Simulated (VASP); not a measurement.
Runs of VASP 6.6.1 on HfO2. The structure is that of space group I4/mmm (No. 139), or close to it. The cells are those of the table. 

```csv
cell,gap on the mesh (eV),pressure (GPa)
"a = 3.499, b = 3.499, c = 3.283 Å, angles 62.0, 62.0, 55.9°, 3 atoms",2.01,39.8
"a = 3.362, b = 3.362, c = 3.558 Å, angles 58.1, 58.1, 63.9°, 3 atoms",1.99,(c)
"a = 3.392, b = 3.392, c = 3.473 Å, angles 59.2, 59.2, 61.6°, 3 atoms",3.30,(a)
"a = 3.392, b = 3.392, c = 3.590 Å, angles 58.1, 58.1, 63.9°, 3 atoms",2.01,(b)
"a = 3.481, b = 3.481, c = 3.309 Å, angles 61.6, 61.6, 56.8°, 3 atoms",2.50,39.6
```

Alike in all rows: task single point; level PBEsol; potentials or basis VASP PAW PBE potentials, release 64 (Hf_pv, O); no spin polarisation; k mesh 8 × 8 × 8; cutoff (eV) 600; smearing gaussian 0.05 eV.

Question: Fill in the values left out.

Answer: (a) 39.4; (b) 29.2; (c) 40.2.

Caveats: the PAW data sets were made with another functional, which shifts forces and pressure a little; spin-orbit coupling is left out, which moves the levels of the heavy elements; the stress differs along the axes, from -6 to 63 GPa (at least some runs); the stress differs along the axes, from 17 to 86 GPa (at least some runs); the stress differs along the axes, from 30 to 58 GPa (at least some runs); the stress differs along the axes, from 7 to 74 GPa (at least some runs); the stress differs along the axes, from 3 to 58 GPa (at least some runs).

A k mesh can miss the band edges, and the runs leave out spin-orbit coupling on Hf.

Time and hardware: 5 timed runs behind this (PBEsol single point; inputs of 3 atoms) took 17 to 31 s of wall time each (median 23 s), on one MPI rank of Intel Xeon Platinum 8559C (Emerald Rapids). Launch command: `mpirun -np 1 vasp_std > vasp.out`. The hosts were shared with other jobs, which can slow a run.
